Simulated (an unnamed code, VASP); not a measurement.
# One calculation of TaTi4, two programs

```
Ti Ta
1.0
    -3.60627    3.60627    1.67560
     3.60627   -3.60627    1.67560
     3.60627    3.60627   -1.67560
Ti Ta
4 1
Cartesian
  4.3227 1.4812 0.0000
  2.1251 0.7164 1.6756
  -0.7164 2.1251 1.6756
  1.4812 2.8899 0.0000
  0.0000 0.0000 0.0000
```

Alike in both runs: functional PBE; k mesh 10 × 10 × 10; occupations gaussian, width 0.1 eV; no spin polarisation.

The unnamed code relaxed the structure, and its values are those at the end. VASP's run is a single point on that final structure, the one shown.

```csv
,VASP,unnamed code
version,VASP 6.6.1,unnamed code
potentials or method,"VASP PAW PBE potentials, release 64 (Ti_sv, Ta_pv)","scalar-relativistic, plane waves, PAW"
plane-wave cutoff (eV),520,420
valence electrons in the cell,59,61
```

VASP gave:

```
gap on the k mesh at the Fermi level (eV) : none
pressure (GPa)                            : -0.2
```

Q: Estimate the unnamed code's values.

A: gap on the k mesh at the Fermi level (eV): none; pressure (GPa): 0.0.

A gap of «none» marks a metal or a gap that the smearing closes. The functional is the same, so the differences come from potentials, cutoffs and numerics. VASP's potentials hold 59 valence electrons a cell and the unnamed code's 61, so a difference there can come from the potentials and not from the codes.

Neither program's run includes spin-orbit coupling.

Time and hardware:

|  | unnamed code | VASP |
| --- | --- | --- |
| wall time | 167 s | not given |
| run on | 1 thread | 1 core |
| processor | Intel Xeon at 2.7 GHz | AMD EPYC 9R45 (Zen 5) |
| launch command | `dft run input.yaml --threads 1 --pin off --max-ram 2560MiB --backend cpu --events-out ev --progress --plain --runs-dir out` | `mpirun -np 1 vasp_std > vasp.out` |

Each run was timed once on a shared host, so it is rough. The unnamed code's time covers its whole relaxation, of 7 steps. The unnamed code was a development build. These times show the scale of the cost.
